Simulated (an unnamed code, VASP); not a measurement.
# One calculation of Mg, two programs

Contents of INCAR:

```
SYSTEM = Mg
ALGO = Normal
EDIFF = 1E-6
ENCUT = 520
GGA = CA
ISIF = 2
ISMEAR = -1
LASPH = .True.
LCHARG = .False.
LREAL = .False.
LWAVE = .False.
NBANDS = 7
NELM = 100
PREC = Accurate
SIGMA = 0.1
```

Contents of KPOINTS:

```
k-points
0
Gamma
  14 14 14
  0 0 0
```

File POSCAR:

```
Mg
1.0
    0.0000000000      2.2163967854      2.2163967854
    2.2163967854      0.0000000000      2.2163967854
    2.2163967854      2.2163967854      0.0000000000
Mg
1
Direct
    0.0000000000      0.0000000000      0.0000000000
```

Input for the unnamed code:

```yaml
crystal:
  lattice:
    - [0.0, 2.2163967854, 2.2163967854]
    - [2.2163967854, 0.0, 2.2163967854]
    - [2.2163967854, 2.2163967854, 0.0]
  atoms:
    - { symbol: Mg, position: [0.0, 0.0, 0.0] }
hamiltonian:
  xc: lda
  pseudopotentials:
    kind: paw
    paw:
      Mg: "pseudopotentials/Mg.paw"
basis:
  ecutwfc: 420
  fft_grid_basis: typed
kpoints:
  mp_grid: { grid: [14, 14, 14], shift: [0, 0, 0] }
magnetization:
  spin_polarized: false
scf:
  occupations: { method: fermi_dirac, width: 0.1 }
  lower_state_search: "off"
output:
  stress: true
```

Alike in both runs: task single point; functional LDA; k mesh 14 × 14 × 14; occupations fermi-dirac, width 0.1 eV; no spin polarisation.

|  | VASP | unnamed code |
| --- | --- | --- |
| version | VASP 6.6.1 | unnamed code |
| potentials or method | VASP PAW LDA potentials, release 64 (Mg), cutoff 520 eV | plane waves (420 eV) with PAW, scalar-relativistic |
| valence electrons in the cell | 2 | 10 |

```csv
,VASP,unnamed code,unnamed code less VASP
pressure (GPa),-0.2,0.1,+0.32
```

LDA's correlation is that of Perdew and Zunger in VASP and of Perdew and Wang (1992) in the unnamed code. VASP's potentials hold 2 valence electrons a cell and the unnamed code's 10, so a difference there can come from the potentials and not from the codes.

Run times:

- unnamed code: 0.78 s of wall time on 2 threads of an Arm Neoverse V1.

Each time is that of a single run on a host shared with other jobs, which can slow it. A run may also have computed things that aren't shown. The unnamed code was a development build. These times show the scale of the cost.
